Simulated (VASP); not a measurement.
# MnO (Fm-3m) in VASP: notebook

The runs below take MnO through single point, with PBE.

All numbers are computed with VASP 6.6.1; they aren't measurements. Logs are shortened: lines on timing, memory, paths and dates and some standing lists are left out, and cuts for length are marked.

**1. The cell of the first run**

It takes space group Fm-3m (No. 225, cubic). The conventional cell has a = 4.446 Å, b = 4.446 Å, c = 4.446 Å, α = 90.00°, β = 90.00°, γ = 90.00°. Mn (site symmetry m-3m) has 6 O at 2.22 Å within 2.9 Å. Within 2.9 Å of O (site symmetry m-3m) lie 6 Mn at 2.22 Å.

**2. Single point, PBE, collinear spin, ferromagnetic start**

File INCAR:

```
SYSTEM = MnO
PREC = Accurate
ENCUT = 600
EDIFF = 1E-6
ISMEAR = 1
SIGMA = 0.25
LREAL = .FALSE.
LASPH = .TRUE.
NELM = 200
ALGO = Normal
ISIF = 2
LWAVE = .FALSE.
LCHARG = .TRUE.
ISPIN = 2
MAGMOM = 4 0
LORBIT = 11
LMAXMIX = 4
GGA = PE
LELF = .TRUE.
LVHAR = .TRUE.
NBANDS = 20
GGA_COMPAT = .FALSE.
```

File KPOINTS:

```
regular mesh
0
G
  9 9 9
  0 0 0
```

File POSCAR:

```
MnO
1.0
    3.1437970000      0.0000000000      0.0000000000
    1.5718985000      2.7226080663      0.0000000000
    1.5718985000      0.9075360221      2.5668995016
Mn O
1 1
Direct
    0.0000000000      0.0000000000      0.0000000000
    0.5000000000      0.5000000000      0.5000000000
```

Potentials or basis: VASP PAW PBE potentials, release 64 (Mn_pv, O).

Started as:

```bash
cat potpaw_PBE.64/Mn_pv/POTCAR potpaw_PBE.64/O/POTCAR > POTCAR
mpirun -np 1 vasp_std > vasp.out
```

OUTCAR:

```text
SYSTEM = MnO
   PREC = Accurate
   ENCUT = 600
   EDIFF = 1E-6
   ISMEAR = 1
   LREAL = .FALSE.
   LASPH = .TRUE.
   NELM = 200
   ISIF = 2
   ISPIN = 2
   LORBIT = 11
   GGA = PE

 ion  position               nearest neighbor table
   1  0.000  0.000  0.000-   2 2.22   2 2.22   2 2.22   2 2.22   2 2.22   2 2.22
   2  0.500  0.500  0.500-   1 2.22   1 2.22   1 2.22   1 2.22   1 2.22   1 2.22

  LATTYP: Found a face centered cubic cell.
 ALAT       =     4.4460003547

  Lattice vectors:

 A1 = (   3.1437970000,   0.0000000000,   0.0000000000)
 A2 = (   1.5718985000,   2.7226080663,   0.0000000000)
 A3 = (   1.5718985000,   0.9075360221,   2.5668995016)

Analysis of symmetry for initial positions (statically):
=====================================================================
 Subroutine PRICEL returns:
 Original cell was already a primitive cell.

 Routine SETGRP: Setting up the symmetry group for a
 face centered cubic supercell.

 Subroutine GETGRP returns: Found 48 space group operations
 (whereof 48 operations were pure point group operations)
 out of a pool of 48 trial point group operations.

The static configuration has the point symmetry O_h .

Analysis of symmetry for dynamics (positions and initial velocities):
=====================================================================
 Subroutine PRICEL returns:
 Original cell was already a primitive cell.

 Routine SETGRP: Setting up the symmetry group for a
 face centered cubic supercell.

 Subroutine GETGRP returns: Found 48 space group operations
 (whereof 48 operations were pure point group operations)
 out of a pool of 48 trial point group operations.

The dynamic configuration has the point symmetry O_h .

Analysis of structural, dynamic, and magnetic symmetry:
=====================================================================
 Subroutine PRICEL returns:
 Original cell was already a primitive cell.

 Routine SETGRP: Setting up the symmetry group for a
 face centered cubic supercell.

 Subroutine GETGRP returns: Found 48 space group operations
 (whereof 48 operations were pure point group operations)
 out of a pool of 48 trial point group operations.

The overall configuration has the point symmetry O_h .

 Subroutine INISYM returns: Found 48 space group operations
 (whereof 48 operations are pure point group operations),
 and found     1 'primitive' translations

----------------------------------------------------------------------------------------

                                     Primitive cell

  volume of cell :      21.9709

  direct lattice vectors                    reciprocal lattice vectors
     3.143797000  0.000000000  0.000000000     0.318086696 -0.183647439 -0.129858350
     1.571898500  2.722608066  0.000000000     0.000000000  0.367294879 -0.129858350
     1.571898500  0.907536022  2.566899502     0.000000000  0.000000000  0.389575049

  length of vectors
     3.143797000  3.143797000  3.143797000     0.389575049  0.389575049  0.389575049

  position of ions in fractional coordinates (direct lattice)
     0.000000000  0.000000000  0.000000000
     0.500000000  0.500000000  0.500000000

  ion indices of the primitive-cell ions
   primitive index   ion index
                 1           1
                 2           2

----------------------------------------------------------------------------------------

 KPOINTS: regular mesh

Automatic generation of k-mesh.
 Grid dimensions read from file:
 generate k-points for:    9    9    9

 Generating k-lattice:

  Cartesian coordinates                     Fractional coordinates (reciprocal lattice)
     0.035342966 -0.020405271 -0.014428706     0.111111111 -0.000000000 -0.000000000
     0.000000000  0.040810542 -0.014428706     0.000000000  0.111111111  0.000000000
     0.000000000  0.000000000  0.043286117     0.000000000  0.000000000  0.111111111

  Length of vectors
     0.043286117  0.043286117  0.043286117

  Shift w.r.t. Gamma in fractional coordinates (k-lattice)
     0.000000000  0.000000000  0.000000000

 Subroutine IBZKPT returns following result:
 ===========================================

 Found     35 irreducible k-points:

 Following reciprocal coordinates:
            Coordinates               Weight
  0.000000  0.000000  0.000000      1.000000
  0.111111  0.000000  0.000000      8.000000
  0.222222 -0.000000  0.000000      8.000000
  0.333333  0.000000  0.000000      8.000000
  0.444444 -0.000000  0.000000      8.000000
  0.111111  0.111111  0.000000      6.000000
[... 16 lines left out ...]
 -0.333333  0.333333 -0.000000     12.000000
  0.444444  0.444444  0.000000      6.000000
 [... further k-points ...]
   k-points           NKPTS =     35   k-points in BZ     NKDIM =     35   number of bands    NBANDS=     20
   number of dos      NEDOS =    301   number of ions     NIONS =      2
   total plane-waves  NPLWV =  21952
   dimension x,y,z NGX =    28 NGY =   28 NGZ =   28
   dimension x,y,z NGXF=    56 NGYF=   56 NGZF=   56
   ions per type =               1   1
   NGX,Y,Z   is equivalent  to a cutoff of  14.81, 14.81, 14.81 a.u.
   NGXF,Y,Z  is equivalent  to a cutoff of  29.61, 29.61, 29.61 a.u.
 SYSTEM =  MnO
   PREC   = accura    normal or accurate (medium, high low for compatibility)
   ISTART =      0    job   : 0-new  1-cont  2-samecut
   ICHARG =      2    charge: 1-file 2-atom 10-const
   ISPIN  =      2    spin polarized calculation?
   LNONCOLLINEAR =      F non collinear calculations
   LSORBIT =      F    spin-orbit coupling
   LASPH  =      T    aspherical Exc in radial PAW
   ENCUT  =  600.0 eV  44.10 Ry    6.64 a.u.   6.28  6.28  6.28*2*pi/ulx,y,z
   NELM   =    200;   NELMIN=  2; NELMDL= -5     # of ELM steps
   EDIFF  = 0.1E-05   stopping-criterion for ELM
   LREAL  =      F    real-space projection
   EDIFFG = 0.1E-04   stopping-criterion for IOM
   NSW    =      0    number of steps for IOM
   IBRION =     -1    ionic relax: 0-MD 1-quasi-New 2-CG
   NFREE  =      0    steps in history (QN), initial steepest desc. (CG)
   ISIF   =      2    stress and relaxation
   ISYM   =      2    0-nonsym 1-usesym 2-fastsym
   POTIM  = 0.5000    time-step for ionic-motion
   TEBEG  =    0.0;   TEEND  =   0.0 temperature during run
   PSTRESS=    0.0 pullay stress
   NELECT =      19.0000    total number of electrons
   NUPDOWN=      -1.0000    fix difference up-down
   EMIN   =  10.00;   EMAX   =-10.00  energy-range for DOS
   EFERMI =   0.00;   METHOD = LEGACY
   ISMEAR =     1;   SIGMA  =   0.25  broadening in eV -4-tet -1-fermi 0-gaus
   EFERMI_NEDOS =   21; number of points for ismear=-14 and -15
   IALGO  =     38    algorithm
   IMIX   =      4    mixing-type and parameters
     AMIX     =   0.40;   BMIX     =  1.00
     AMIX_MAG =   1.60;   BMIX_MAG =  1.00
  volume/ion in A,a.u.               =      10.99        74.13
  Fermi-wavevector in a.u.,A,eV,Ry     =   1.559708  2.947420 33.098729  2.432688
  Thomas-Fermi vector in A             =   2.663027
   LORBIT       =     11    0 simple, 1 ext, 2 COOP (PROOUT), +10 PAW based schemes
   GGA     = PE    functional components
   LHFCALC =     F    Hartree Fock is set to
   AEXX    =    0.0000 exact exchange contribution
   IVDW    =     0    specifies the selected vdW correction
   LEPSILON=     F    determine dielectric tensor
   LRPA    =     F    only Hartree local field effects (RPA)
 spin polarized calculation
 Methfessel and Paxton  Order N= 1 SIGMA  =   0.25
  energy-cutoff  :      600.00
  volume of cell :       21.97
 maximum number of plane-waves:       751
 NGX is ok and might be reduce to    28

 number of electron      18.9999997 magnetization       4.7726616

 Free energy of the ion-electron system (eV)
  ---------------------------------------------------
  ext. energy  EPLUGINS =         0.00000000
  ---------------------------------------------------
  free energy    TOTEN  =       -16.40670216 eV

  energy without entropy =      -16.40798218  energy(sigma->0) =      -16.40712883

 E-fermi :   7.5273     XC(G=0): -11.8613

 val. band max:        7.3842621870   @ k =  -0.4444   0.4444   0.1111
 cond. band min:       7.5797844571   @ k =   0.3333   0.2222   0.0000
 fundamental gap:      0.1955222701
 Fermi energy:         7.5272834549

 spin component 1

 k-point     1 :       0.0000    0.0000    0.0000
  band No.  band energies     occupation
      1     -42.8320      1.00000
      2     -42.8320      1.00000
      3     -42.8320      1.00000
      4     -12.7313      1.00000
      5       3.7909      1.00000
      6       3.7909      1.00000
[... 12 lines left out ...]
     19      27.2481      0.00000
     20      27.2481      0.00000

 k-point     2 :       0.1111    0.0000    0.0000
  band No.  band energies     occupation
      1     -42.8395      1.00000
      2     -42.8330      1.00000
      3     -42.8330      1.00000
      4     -12.6270      1.00000
      5       2.7761      1.00000
      6       3.1645      1.00000
[... 498 lines left out ...]
 k-point    24 :       0.4444    0.4444    0.0000
  band No.  band energies     occupation
      1     -42.8876      1.00000
      2     -42.8547      1.00000
      3     -42.8547      1.00000
      4     -11.8102      1.00000
      5       0.5175      1.00000
      6       2.7482      1.00000
[... 12 lines left out ...]
     19      33.3261      0.00000
     20      35.6399      0.00000

 [... further k-points ...]

 spin component 2

 k-point     1 :       0.0000    0.0000    0.0000
  band No.  band energies     occupation
      1     -38.1644      1.00000
      2     -38.1644      1.00000
      3     -38.1644      1.00000
      4     -12.2909      1.00000
      5       4.1758      1.00000
      6       4.1758      1.00000
[... 12 lines left out ...]
     19      29.5991      0.00000
     20      29.5991      0.00000

 k-point     2 :       0.1111    0.0000    0.0000
  band No.  band energies     occupation
      1     -38.1740      1.00000
      2     -38.1655      1.00000
      3     -38.1655      1.00000
      4     -12.1897      1.00000
      5       3.4522      1.00000
      6       3.9422      1.00000
[... 498 lines left out ...]
 k-point    24 :       0.4444    0.4444    0.0000
  band No.  band energies     occupation
      1     -38.2341      1.00000
      2     -38.1926      1.00000
      3     -38.1926      1.00000
      4     -11.3862      1.00000
      5       1.1106      1.00000
      6       3.2146      1.00000
[... 12 lines left out ...]
     19      34.3211      0.00000
     20      35.9212      0.00000

 [... further k-points ...]
[... 5 lines left out ...]
  --------------------------------------------------------------------------------------
  -------------------------------------------------------------------------------------
  Total       -0.0294990     -0.0294990     -0.0294990     -0.0000000     -0.0000000     -0.0000000
  in kB       -2.1511464     -2.1511464     -2.1511464     -0.0000000     -0.0000000     -0.0000000
  external PRESSURE =      -2.1511464 kB  Pullay stress =       0.0000000 kB

 VOLUME and BASIS-vectors are now :
 -----------------------------------------------------------------------------
  energy-cutoff  :      600.00
  volume of cell :       21.97
      direct lattice vectors                 reciprocal lattice vectors
     3.143797000  0.000000000  0.000000000     0.318086696 -0.183647439 -0.129858350
     1.571898500  2.722608066  0.000000000     0.000000000  0.367294879 -0.129858350
     1.571898500  0.907536022  2.566899502     0.000000000  0.000000000  0.389575049

 POSITION                                       TOTAL-FORCE (eV/Angst)
 -----------------------------------------------------------------------------------
      0.00000      0.00000      0.00000         0.000000      0.000000      0.000000
      3.14380      1.81507      1.28345        -0.000000     -0.000000      0.000000
 -----------------------------------------------------------------------------------
    total drift:                                0.000000      0.000000      0.000000

  FREE ENERGIE OF THE ION-ELECTRON SYSTEM (eV)
  ---------------------------------------------------
  free  energy   TOTEN  =       -16.4067021643 eV

  energy  without entropy=      -16.4079821752  energy(sigma->0) =      -16.40712883

 total charge

# of ion       s       p       d       tot
------------------------------------------
    1        0.202   6.176   4.976  11.354
    2        1.557   3.416   0.000   4.974
--------------------------------------------------
tot          1.760   9.593   4.976  16.328

 magnetization (x)

# of ion       s       p       d       tot
------------------------------------------
    1        0.034   0.026   4.275   4.334
    2        0.030   0.171   0.000   0.201
--------------------------------------------------
tot          0.064   0.197   4.275   4.536
```

Wall time 50 s (1 thread of Intel Xeon (Emerald Rapids), shared host); peak memory 0.19 GiB.

What came out:

| Item | Value |
| --- | --- |
| Free energy | -16.4067 eV |
| Pressure | -0.2 GPa |
| Net moment | 4.77 μB per cell |
| Site moments | Mn +4.33; O +0.20 μB |
| Valence electrons inside the program's atomic spheres | Mn 11.35; O 4.97 |

Levels at points of the mesh, in eV from the Fermi level:
Spin up:
```
           k point  band 10  band 11  band 12  band 13  band 14  band 15
(0.00, 0.00, 0.00)    -3.20    -2.68    -2.68    -0.51    13.98    16.35
```
Spin down:
```csv
k point,band 5,band 6,band 7,band 8,band 9,band 10
"(0.00, 0.00, 0.00)",-3.35,-3.35,-3.35,0.76,0.76,0.76
```

Caveat: a cell with one magnetic atom can't hold antiferromagnetic order, which such compounds often take; semilocal functionals often make such compounds metallic where correlation or magnetic order opens a gap, which also shifts bond lengths.

**3. Single point, PBE, collinear spin, ferromagnetic start**

File INCAR:

```
  ALGO = Normal
  EDIFF = 1E-6
  ENCUT = 600
  GGA = PE
  GGA_COMPAT = F
  ISIF = 2
  ISMEAR = 1
  ISPIN = 2
  LASPH = T
  LCHARG = F
  LMAXMIX = 4
  LORBIT = 11
  LREAL = F
  LWAVE = F
  MAGMOM = 4 0
  NBANDS = 20
  NELM = 200
  PREC = Accurate
  SIGMA = 0.025
```

File KPOINTS:

```
k-points
0
Gamma
  9 9 9
```

POSCAR is that of step 2.

Potentials or basis: VASP PAW PBE potentials, release 64 (Mn_pv, O).

Started as:

```bash
cat potpaw_PBE.64/Mn_pv/POTCAR potpaw_PBE.64/O/POTCAR > POTCAR
mpirun -np 1 vasp_std > vasp.out
```

OUTCAR:

```text
EDIFF = 1E-6
   ENCUT = 600
   GGA = PE
   ISIF = 2
   ISMEAR = 1
   ISPIN = 2
   LASPH = T
   LORBIT = 11
   LREAL = F
   NELM = 200
   PREC = Accurate

 ion  position               nearest neighbor table
   1  0.000  0.000  0.000-   2 2.22   2 2.22   2 2.22   2 2.22   2 2.22   2 2.22
   2  0.500  0.500  0.500-   1 2.22   1 2.22   1 2.22   1 2.22   1 2.22   1 2.22

  LATTYP: Found a face centered cubic cell.
 ALAT       =     4.4460003547
[... 1322 lines left out ...]
  in kB      -11.5131813    -11.5131813    -11.5131813      0.0000000     -0.0000000      0.0000000
  external PRESSURE =     -11.5131813 kB  Pullay stress =       0.0000000 kB

 VOLUME and BASIS-vectors are now :
 -----------------------------------------------------------------------------
  energy-cutoff  :      600.00
  volume of cell :       21.97
      direct lattice vectors                 reciprocal lattice vectors
     3.143797000  0.000000000  0.000000000     0.318086696 -0.183647439 -0.129858350
     1.571898500  2.722608066  0.000000000     0.000000000  0.367294879 -0.129858350
     1.571898500  0.907536022  2.566899502     0.000000000  0.000000000  0.389575049

 POSITION                                       TOTAL-FORCE (eV/Angst)
 -----------------------------------------------------------------------------------
      0.00000      0.00000      0.00000        -0.000000     -0.000000      0.000000
      3.14380      1.81507      1.28345         0.000000      0.000000      0.000000
 -----------------------------------------------------------------------------------
    total drift:                                0.000000      0.000000      0.000000

  FREE ENERGIE OF THE ION-ELECTRON SYSTEM (eV)
  ---------------------------------------------------
  free  energy   TOTEN  =       -16.4071759176 eV

  energy  without entropy=      -16.4072550007  energy(sigma->0) =      -16.40720228

 total charge

# of ion       s       p       d       tot
------------------------------------------
    1        0.202   6.176   4.978  11.355
    2        1.558   3.413   0.000   4.971
--------------------------------------------------
tot          1.760   9.589   4.978  16.327

 magnetization (x)

# of ion       s       p       d       tot
------------------------------------------
    1        0.034   0.026   4.242   4.302
    2        0.030   0.163   0.000   0.193
--------------------------------------------------
tot          0.064   0.189   4.242   4.495
```

OSZICAR:

```text
N       E                     dE             d eps       ncg     rms          rms(c)
DAV:   1     0.184126253829E+03    0.18413E+03   -0.11231E+04  2808   0.124E+03
DAV:   2    -0.937955314682E+01   -0.19351E+03   -0.18003E+03  2876   0.349E+02
DAV:   3    -0.186451141727E+02   -0.92656E+01   -0.91696E+01  3152   0.815E+01
DAV:   4    -0.187176432283E+02   -0.72529E-01   -0.72512E-01  3212   0.744E+00
DAV:   5    -0.187182643916E+02   -0.62116E-03   -0.62115E-03  3112   0.688E-01    0.138E+01
DAV:   6    -0.167058458719E+02    0.20124E+01   -0.98332E+00  3780   0.342E+01    0.135E+01
DAV:   7    -0.164219085487E+02    0.28394E+00   -0.12178E+00  3236   0.157E+01    0.789E+00
DAV:   8    -0.164178819013E+02    0.40266E-02   -0.11974E-01  3088   0.255E+00    0.454E+00
DAV:   9    -0.164063708961E+02    0.11511E-01   -0.26553E-02  2916   0.180E+00    0.779E-01
DAV:  10    -0.164068707154E+02   -0.49982E-03   -0.37778E-03  3020   0.683E-01    0.202E-01
DAV:  11    -0.164070984959E+02   -0.22778E-03   -0.50091E-04  3212   0.213E-01    0.104E-01
DAV:  12    -0.164071624776E+02   -0.63982E-04   -0.31345E-05  3260   0.713E-02    0.344E-02
DAV:  13    -0.164071719374E+02   -0.94598E-05   -0.87089E-06  3164   0.248E-02    0.167E-02
DAV:  14    -0.164071759240E+02   -0.39866E-05   -0.40410E-06  3120   0.149E-02    0.739E-03
DAV:  15    -0.164071759176E+02    0.64479E-08   -0.31785E-07  1584   0.536E-03
   1 F= -.16407176E+02 E0= -.16407202E+02  d E =0.790831E-04  mag=     4.7260
```

stdout:

```text
POSCAR found type information on POSCAR MnO
 POSCAR found :  2 types and       2 ions
 scaLAPACK will be used
 LDA part: xc-table for (Slater+PW92), standard interpolation
 POSCAR, INCAR and KPOINTS ok, starting setup
 FFT: planning ... GRIDC
 FFT: planning ... GRID_SOFT
 FFT: planning ... GRID
 WAVECAR not read
 entering main loop
```

Run time: 66 s. Hardware: 1 thread of Intel Xeon 8481C, shared host; peak memory 0.18 GiB.

What came out:

```
Free energy                                           : -16.4072 eV
Pressure                                              : -1.2 GPa
Net moment                                            : 4.73 μB per cell
Site moments                                          : Mn +4.30; O +0.19 μB
Valence electrons inside the program's atomic spheres : Mn 11.36; O 4.97
```

Levels at points of the mesh, in eV from the Fermi level:
Spin up:
| k point | band 8 | band 9 | band 10 | band 11 | band 12 | band 13 | band 14 | band 15 | band 16 | band 17 |
| --- | --- | --- | --- | --- | --- | --- | --- | --- | --- | --- |
| (0.00, 0.00, 0.00) | -3.24 | -3.24 | -3.24 | -2.72 | -2.72 | -0.55 | 13.95 | 16.31 | 16.31 | 16.31 |
Spin down:
```
           k point  band 3  band 4  band 5  band 6  band 7  band 8  band 9  band 10  band 11  band 12
(0.00, 0.00, 0.00)  -45.77  -19.89   -3.43   -3.43   -3.43    0.69    0.69     0.69     0.74     1.31
```

Caveat: a cell with one magnetic atom can't hold antiferromagnetic order, which such compounds often take; semilocal functionals often make such compounds metallic where correlation or magnetic order opens a gap, which also shifts bond lengths. With open d or f shells a metallic result of PBE can be an artefact of self-interaction; +U or a hybrid may open a gap.

(Continued in part 2 of 2.)
